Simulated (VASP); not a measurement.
# Sc2AlN2 (P-6m2) in VASP: notebook

Sc2AlN2 is run at these levels: PBE; tasks: single point, relaxation of cell and atoms.

Program: VASP 6.6.1. These are calculated values, not measurements. Logs are shortened: lines on timing, memory, paths and dates and some standing lists are left out, and cuts for length are marked.

### 1 The cell of the first run

The structure is hexagonal, space group P-6m2 (No. 187). Conventional cell: a = 4.770 Å, b = 4.770 Å, c = 3.881 Å, α = 90.00°, β = 90.00°, γ = 120.00°. Sc (site symmetry -6m2) has 6 N at 2.75 Å and 6 Sc at 3.37 Å and 6 Al at 3.37 Å within 3.6 Å. Within 2.6 Å of Sc (site symmetry -6m2) lie 2 N at 1.94 Å. Al (site symmetry -6m2) has 2 N at 1.94 Å within 2.6 Å. N (site symmetry -6m2) has 2 Sc at 1.94 Å within 2.6 Å. Within 2.6 Å of N (site symmetry -6m2) lie 2 Al at 1.94 Å.

The cell was generated, and may not be a known phase.

### 2 Single point, PBE

Input file INCAR:

```
PREC = Accurate
ENCUT = 600
EDIFF = 1E-6
ISMEAR = 0
SIGMA = 0.2
LREAL = False
LASPH = True
NELM = 120
ALGO = Normal
ISIF = 2
LWAVE = False
LCHARG = False
GGA = PE
NBANDS = 26
GGA_COMPAT = False
```

Input file KPOINTS:

```
regular mesh
0
Gamma
  4 4 4
```

Input file POSCAR:

```
Sc2AlN2
1.0
    4.7698325837      0.0000000000      0.0000000000
   -2.3849162918      4.1307961893      0.0000000000
    0.0000000000      0.0000000000      3.8809782996
Sc Al N
2 1 2
Direct
    0.0000000000      0.0000000000      0.5000000000
    0.3333333333      0.6666666667      0.0000000000
    0.6666666667      0.3333333333      0.0000000000
    0.3333333333      0.6666666667      0.5000000000
    0.6666666667      0.3333333333      0.5000000000
```

Potentials or basis: VASP PAW PBE potentials, release 64 (Sc_sv, Al, N).

On the command line:

```
> cat potpaw_PBE.64/Sc_sv/POTCAR potpaw_PBE.64/Al/POTCAR potpaw_PBE.64/N/POTCAR > POTCAR
> mpirun -np 1 vasp_std > vasp.out
```

OUTCAR:

```text
PREC = Accurate
   ENCUT = 600
   EDIFF = 1E-6
   ISMEAR = 0
   LREAL = False
   LASPH = True
   NELM = 120
   ISIF = 2
   GGA = PE

 ion  position               nearest neighbor table
   1  0.000  0.000  0.500-   2 3.37   3 3.37   2 3.37   3 3.37   2 3.37   2 3.37   3 3.37   3 3.37
                             3 3.37   3 3.37   2 3.37   2 3.37
   2  0.333  0.667  0.000-   4 1.94   4 1.94   3 2.75   3 2.75   3 2.75   1 3.37   1 3.37   1 3.37
                             1 3.37   1 3.37   1 3.37
   3  0.667  0.333  0.000-   5 1.94   5 1.94   2 2.75   2 2.75   2 2.75   1 3.37   1 3.37   1 3.37
                             1 3.37   1 3.37   1 3.37
   4  0.333  0.667  0.500-   2 1.94   2 1.94
   5  0.667  0.333  0.500-   3 1.94   3 1.94

  LATTYP: Found a hexagonal cell.
 ALAT       =     4.7698325837
 C/A-ratio  =     0.8136508424

  Lattice vectors:

 A1 = (   4.7698325837,   0.0000000000,   0.0000000000)
 A2 = (  -2.3849162918,   4.1307961893,   0.0000000000)
 A3 = (   0.0000000000,   0.0000000000,   3.8809782996)

Analysis of symmetry for initial positions (statically):
=====================================================================
 Subroutine PRICEL returns:
 Original cell was already a primitive cell.

 Routine SETGRP: Setting up the symmetry group for a
 hexagonal supercell.

 Subroutine GETGRP returns: Found 12 space group operations
 (whereof 12 operations were pure point group operations)
 out of a pool of 24 trial point group operations.

The static configuration has the point symmetry D_3h.

Analysis of symmetry for dynamics (positions and initial velocities):
=====================================================================
 Subroutine PRICEL returns:
 Original cell was already a primitive cell.

 Routine SETGRP: Setting up the symmetry group for a
 hexagonal supercell.

 Subroutine GETGRP returns: Found 12 space group operations
 (whereof 12 operations were pure point group operations)
 out of a pool of 24 trial point group operations.

The dynamic configuration has the point symmetry D_3h.

 Subroutine INISYM returns: Found 12 space group operations
 (whereof 12 operations are pure point group operations),
 and found     1 'primitive' translations

----------------------------------------------------------------------------------------

                                     Primitive cell

[... 83 lines left out ...]
   EDIFF  = 0.1E-05   stopping-criterion for ELM
   LREAL  =      F    real-space projection
   EDIFFG = 0.1E-04   stopping-criterion for IOM
   NSW    =      0    number of steps for IOM
   IBRION =     -1    ionic relax: 0-MD 1-quasi-New 2-CG
   NFREE  =      0    steps in history (QN), initial steepest desc. (CG)
   ISIF   =      2    stress and relaxation
   ISYM   =      2    0-nonsym 1-usesym 2-fastsym
   POTIM  = 0.5000    time-step for ionic-motion
   TEBEG  =    0.0;   TEEND  =   0.0 temperature during run
   PSTRESS=    0.0 pullay stress
   NELECT =      35.0000    total number of electrons
   NUPDOWN=      -1.0000    fix difference up-down
   EMIN   =  10.00;   EMAX   =-10.00  energy-range for DOS
   EFERMI =   0.00;   METHOD = LEGACY
   ISMEAR =     0;   SIGMA  =   0.20  broadening in eV -4-tet -1-fermi 0-gaus
   EFERMI_NEDOS =   21; number of points for ismear=-14 and -15
   IALGO  =     38    algorithm
   IMIX   =      4    mixing-type and parameters
     AMIX     =   0.40;   BMIX     =  1.00
     AMIX_MAG =   1.60;   BMIX_MAG =  1.00
  volume/ion in A,a.u.               =      15.29       103.21
  Fermi-wavevector in a.u.,A,eV,Ry     =   1.261648  2.384169 21.657144  1.591755
  Thomas-Fermi vector in A             =   2.395096
   LORBIT       =      0    0 simple, 1 ext, 2 COOP (PROOUT), +10 PAW based schemes
   GGA     = PE    functional components
   LHFCALC =     F    Hartree Fock is set to
   AEXX    =    0.0000 exact exchange contribution
   IVDW    =     0    specifies the selected vdW correction
   LEPSILON=     F    determine dielectric tensor
   LRPA    =     F    only Hartree local field effects (RPA)
 non-spin polarized calculation
 Gauss-broadening in eV      SIGMA  =   0.20
  energy-cutoff  :      600.00
  volume of cell :       76.47
 maximum number of plane-waves:      2583
 NGX is ok and might be reduce to    40

 number of electron      34.9999997 magnetization

 Free energy of the ion-electron system (eV)
  ---------------------------------------------------
  ext. energy  EPLUGINS =         0.00000000
  ---------------------------------------------------
  free energy    TOTEN  =       -33.02796927 eV

  energy without entropy =      -32.94562830  energy(sigma->0) =      -32.98679879

 E-fermi :   4.7176     XC(G=0): -10.4779

 val. band max:        4.6660556839   @ k =   0.2500   0.2500   0.2500
 cond. band min:       4.7511669788   @ k =   0.2500   0.0000   0.0000
 fundamental gap:      0.0851112949
 Fermi energy:         4.7176401296

 k-point     1 :       0.0000    0.0000    0.0000
  band No.  band energies     occupation
      1     -45.2270      2.00000
      2     -43.6018      2.00000
      3     -23.8329      2.00000
      4     -23.7764      2.00000
      5     -23.7764      2.00000
      6     -22.4646      2.00000
[... 337 lines left out ...]
     25       8.2838      0.00000
     26       9.6926      0.00000

------------------------ aborting loop because EDIFF is reached ----------------------------------------

  FORCE on cell =-STRESS in cart. coord.  units (eV):
  Direction    XX          YY          ZZ          XY          YZ          ZX
  --------------------------------------------------------------------------------------
  -------------------------------------------------------------------------------------
  Total       -0.2051929     -0.2051929      0.5300591     -0.0000000      0.0000000      0.0000000
  in kB       -4.2992716     -4.2992716     11.1059757     -0.0000000      0.0000000      0.0000000
  external PRESSURE =       0.8358109 kB  Pullay stress =       0.0000000 kB

 VOLUME and BASIS-vectors are now :
 -----------------------------------------------------------------------------
  energy-cutoff  :      600.00
  volume of cell :       76.47
      direct lattice vectors                 reciprocal lattice vectors
     4.769832584  0.000000000  0.000000000     0.209650964  0.121042041  0.000000000
    -2.384916292  4.130796189  0.000000000     0.000000000  0.242084081  0.000000000
     0.000000000  0.000000000  3.880978300     0.000000000  0.000000000  0.257666991

 POSITION                                       TOTAL-FORCE (eV/Angst)
 -----------------------------------------------------------------------------------
      0.00000      0.00000      1.94049         0.000000     -0.000000      0.000000
     -0.00000      2.75386      0.00000        -0.000000      0.000000      0.000000
      2.38492      1.37693      0.00000         0.000000     -0.000000      0.000000
     -0.00000      2.75386      1.94049         0.000000     -0.000000      0.000000
      2.38492      1.37693      1.94049         0.000000     -0.000000      0.000000
 -----------------------------------------------------------------------------------
    total drift:                                0.000000     -0.000000     -0.000000

  FREE ENERGIE OF THE ION-ELECTRON SYSTEM (eV)
  ---------------------------------------------------
  free  energy   TOTEN  =       -33.0279692745 eV

  energy  without entropy=      -32.9456282993  energy(sigma->0) =      -32.98679879
```

OSZICAR:

```text
N       E                     dE             d eps       ncg     rms          rms(c)
DAV:   1     0.513746697249E+03    0.51375E+03   -0.17227E+04   632   0.151E+03
DAV:   2     0.235425304510E+02   -0.49020E+03   -0.47965E+03   688   0.518E+02
DAV:   3    -0.406351284965E+02   -0.64178E+02   -0.61110E+02  1084   0.180E+02
DAV:   4    -0.441972374883E+02   -0.35621E+01   -0.35299E+01  1024   0.405E+01
[... 10 lines left out ...]
DAV:  15    -0.330279736926E+02    0.18012E-03   -0.72253E-04  1016   0.137E-01    0.214E-02
DAV:  16    -0.330279738065E+02   -0.11391E-06   -0.37633E-05   984   0.429E-02    0.173E-02
DAV:  17    -0.330279704534E+02    0.33531E-05   -0.27806E-05   928   0.248E-02    0.942E-03
DAV:  18    -0.330279692639E+02    0.11895E-05   -0.40631E-06   688   0.120E-02    0.978E-04
DAV:  19    -0.330279692745E+02   -0.10654E-07   -0.24590E-07   392   0.490E-03
   1 F= -.33027969E+02 E0= -.32986799E+02  d E =-.823410E-01
```

It took 71 s on 1 thread of Intel Xeon 8481C, shared host; peak memory 0.22 GiB.

What came out:

```
Free energy            : -33.0280 eV
Pressure               : 0.1 GPa
Band gap on the k mesh : zero (an odd number of electrons rules out a gap without spin polarisation)
```

Stress tensor (GPa, compression positive):
```
-0.43  0.00  0.00
 0.00 -0.43  0.00
 0.00  0.00  1.11
```

Caveat: the k points lie up to 0.40 Å⁻¹ apart, too coarse for converged energies and pressures of a metal.

### 3 Relaxation of cell and atoms, PBE

This run uses another cell than the first one, of 15.77 Å³/atom.

Input file INCAR:

```
SYSTEM = Sc2AlN2
  PREC = Accurate
  ENCUT = 600
  EDIFF = 1E-7
  ISMEAR = 0
  SIGMA = 0.2
  LREAL = .False.
  LASPH = .True.
  NELM = 120
  ALGO = Normal
  ISIF = 3
  LWAVE = .False.
  LCHARG = .False.
  GGA = PE
  IBRION = 2
  NSW = 36
  EDIFFG = -0.08
  GGA_COMPAT = .False.
  NELMIN = 4
```

Input file KPOINTS:

```
regular mesh
0
Gamma
  4 4 4
  0 0 0
```

Input file POSCAR:

```
Sc2AlN2
1.0
    4.9159732200      0.0000000000      0.0000000000
   -2.4579866100      4.2573576900      0.0000000000
    0.0000000000      0.0000000000      3.7684571600
Sc Al N
2 1 2
Direct
    0.0000000000      0.0000000000      0.5000000000
    0.3333333300      0.6666666700      0.0000000000
    0.6666666700      0.3333333300      0.0000000000
    0.3333333300      0.6666666700      0.5000000000
    0.6666666700      0.3333333300      0.5000000000
```

Potentials or basis: VASP PAW PBE potentials, release 64 (Sc_sv, Al, N).

On the command line:

```
> cat potpaw_PBE.64/Sc_sv/POTCAR potpaw_PBE.64/Al/POTCAR potpaw_PBE.64/N/POTCAR > POTCAR
> mpirun -np 1 vasp_std > vasp.out
```

OUTCAR:

```text
SYSTEM = Sc2AlN2
   PREC = Accurate
   ENCUT = 600
   EDIFF = 1E-7
   ISMEAR = 0
   LREAL = .False.
   LASPH = .True.
   NELM = 120
   ISIF = 3
   GGA = PE
   IBRION = 2
   NSW = 36
   EDIFFG = -0.08
   NELMIN = 4

 ion  position               nearest neighbor table
   1  0.000  0.000  0.500-   2 3.41   2 3.41   2 3.41   2 3.41   2 3.41   2 3.41
   2  0.333  0.667  0.000-   4 1.88   4 1.88   3 2.84   3 2.84   3 2.84   1 3.41   1 3.41   1 3.41
                             1 3.41   1 3.41   1 3.41
   3  0.667  0.333  0.000-   5 1.88   5 1.88   2 2.84   2 2.84   2 2.84
   4  0.333  0.667  0.500-   2 1.88   2 1.88
   5  0.667  0.333  0.500-   3 1.88   3 1.88

  LATTYP: Found a hexagonal cell.
 ALAT       =     4.9159732200
 C/A-ratio  =     0.7665739806

  Lattice vectors:

 A1 = (   4.9159732200,   0.0000000000,   0.0000000000)
 A2 = (  -2.4579866100,   4.2573576900,   0.0000000000)
 A3 = (   0.0000000000,   0.0000000000,   3.7684571600)

Analysis of symmetry for initial positions (statically):
=====================================================================
 Subroutine PRICEL returns:
 Original cell was already a primitive cell.

 Routine SETGRP: Setting up the symmetry group for a
 hexagonal supercell.

[... 152 lines left out ...]

 number of electron      35.0000005 magnetization

 Free energy of the ion-electron system (eV)
  ---------------------------------------------------
  ext. energy  EPLUGINS =         0.00000000
  ---------------------------------------------------
  free energy    TOTEN  =       -32.91610096 eV

  energy without entropy =      -32.84096990  energy(sigma->0) =      -32.87853543

------------------------ aborting loop because EDIFF is reached ----------------------------------------

  FORCE on cell =-STRESS in cart. coord.  units (eV):
  Direction    XX          YY          ZZ          XY          YZ          ZX
  --------------------------------------------------------------------------------------
  -------------------------------------------------------------------------------------
  Total       -1.4357403     -1.4357403      4.1428066      0.0000000      0.0000000      0.0000000
  in kB      -29.1657564    -29.1657563     84.1573420      0.0000000      0.0000000      0.0000000
  external PRESSURE =       8.6086098 kB  Pullay stress =       0.0000000 kB
[... 104 lines left out ...]
--------------------------------------- Ionic step        4  -------------------------------------------

 number of electron      34.9999996 magnetization

 Free energy of the ion-electron system (eV)
  ---------------------------------------------------
  ext. energy  EPLUGINS =         0.00000000
  ---------------------------------------------------
  free energy    TOTEN  =       -33.03093736 eV

  energy without entropy =      -32.94809275  energy(sigma->0) =      -32.98951505

 E-fermi :   4.6815     XC(G=0): -10.4623

 val. band max:        4.6384855777   @ k =   0.2500   0.2500   0.2500
 cond. band min:       4.6964357903   @ k =   0.2500   0.0000   0.0000
 fundamental gap:      0.0579502126
 Fermi energy:         4.6815207403

 k-point     1 :       0.0000    0.0000    0.0000
  band No.  band energies     occupation
      1     -45.2679      2.00000
      2     -43.6515      2.00000
      3     -23.8772      2.00000
      4     -23.8148      2.00000
      5     -23.8148      2.00000
      6     -22.5152      2.00000
[... 309 lines left out ...]
  FREE ENERGIE OF THE ION-ELECTRON SYSTEM (eV)
  ---------------------------------------------------
  free  energy   TOTEN  =       -33.0309373632 eV

  energy  without entropy=      -32.9480927456  energy(sigma->0) =      -32.98951505

 reached required accuracy - stopping structural energy minimisation
```

CONTCAR:

```text
Sc2AlN2
   1.00000000000000
     4.7699786768207968    0.0000000000000000    0.0000000000000000
    -2.3849893384103984    4.1309227070431849   -0.0000000000000000
     0.0000000000000000    0.0000000000000000    3.8965785599618745
  Sc              Al              N
     2     1     2
Direct
     1.0000000000000000    0.0000000000000000    0.5000000000000000
     0.3333333300000021    0.6666666699999979    0.0000000000000000
     0.6666666699999979    0.3333333300000021    0.0000000000000000
     0.3333333300000021    0.6666666699999979    0.5000000000000000
     0.6666666699999979    0.3333333300000021    0.5000000000000000

  0.00000000E+00  0.00000000E+00  0.00000000E+00
  0.00000000E+00  0.00000000E+00  0.00000000E+00
  0.00000000E+00  0.00000000E+00  0.00000000E+00
  0.00000000E+00  0.00000000E+00  0.00000000E+00
  0.00000000E+00  0.00000000E+00  0.00000000E+00
```

Wall time 1.8 min (1 thread of Intel Xeon 8481C, shared host); peak memory 0.22 GiB.

What came out:

- Free energy: -33.0309 eV
- Relaxed volume: 15.36 Å³/atom
- Relaxed cell: a = 4.770 Å, b = 4.770 Å, c = 3.897 Å, α = 90.00°, β = 90.00°, γ = 120.00°
- Space group after relaxing (to 0.1 Å): P-6m2 (No. 187)
- Energy gained by relaxing: 23.0 meV/atom
- Ionic steps: 4
- Pressure after relaxing: -0.5 GPa
- Band gap on the k mesh: zero (an odd number of electrons rules out a gap without spin polarisation)

Step by step:
```csv
step,energy change (eV),largest force (eV/Å),pressure (GPa),volume (Å³)
1,0.0000,0.0000,0.86,78.87
2,-0.0768,0.0000,-3.48,79.77
3,-0.0794,0.0000,-2.84,79.62
4,-0.1148,0.0000,-0.53,76.78
```

Final structure:
```
Sc Al N
1.0
     4.76998    0.00000    0.00000
    -2.38499    4.13092    0.00000
     0.00000    0.00000    3.89658
Sc Al N
2 1 2
Direct
  0.00000 0.00000 0.50000
  0.33333 0.66667 0.00000
  0.66667 0.33333 0.00000
  0.33333 0.66667 0.50000
  0.66667 0.33333 0.50000
```

Caveat: the k points lie up to 0.40 Å⁻¹ apart in the final cell, too coarse for converged energies and pressures of a metal.

The gap in the log of VASP goes by the Fermi energy; the results here count the filled bands.